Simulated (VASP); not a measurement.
Input of a VASP 6.6.1 run:

INCAR

```
PREC     = Accurate       # precision mode
ENCUT    = 400            # plane-wave cutoff, eV
EDIFF    = 1E-8           # SCF threshold, eV
ISMEAR   = -1             # smearing method
SIGMA    = 0.05           # smearing width, eV
LREAL    = F              # projectors in reciprocal space
LASPH    = T              # aspherical terms in the spheres
NELM     = 120            # most SCF steps
ALGO     = Normal         # electronic algorithm
ISIF     = 2              # what is computed and relaxed
LWAVE    = F              # write WAVECAR
LCHARG   = F              # write CHGCAR
GGA      = PE             # functional
LEFG     = T            
NBANDS   = 12             # bands
GGA_COMPAT= F
```

File KPOINTS:

```
regular mesh
0
Gamma
  14 14 14
```

Contents of POSCAR:

```
Ti
1.0
   -1.6731846416      1.6731846416      1.6731846416
    1.6731846416     -1.6731846416      1.6731846416
    1.6731846416      1.6731846416     -1.6731846416
Ti
1
Direct
    0.0000000000      0.0000000000      0.0000000000
```

Potentials or basis: VASP PAW PBE potentials, release 64 (Ti_sv).

Run with:

```sh
$ cat potpaw_PBE.64/Ti_sv/POTCAR > POTCAR
$ mpirun -np 1 vasp_std > vasp.out
```

**Question.** What does it give for the band gap on the k mesh?

**Answer.** Zero (bands 6 and 7 overlap by 1.53 eV).

**Question.** Predict the pressure.

**Answer.** -8.3 GPa.

Caveat: the cell stands under tension.

Time and hardware: the VASP run behind this took 11 s on one MPI rank of Intel Xeon Platinum 8488C (Sapphire Rapids). The host was shared, so the time is rough.
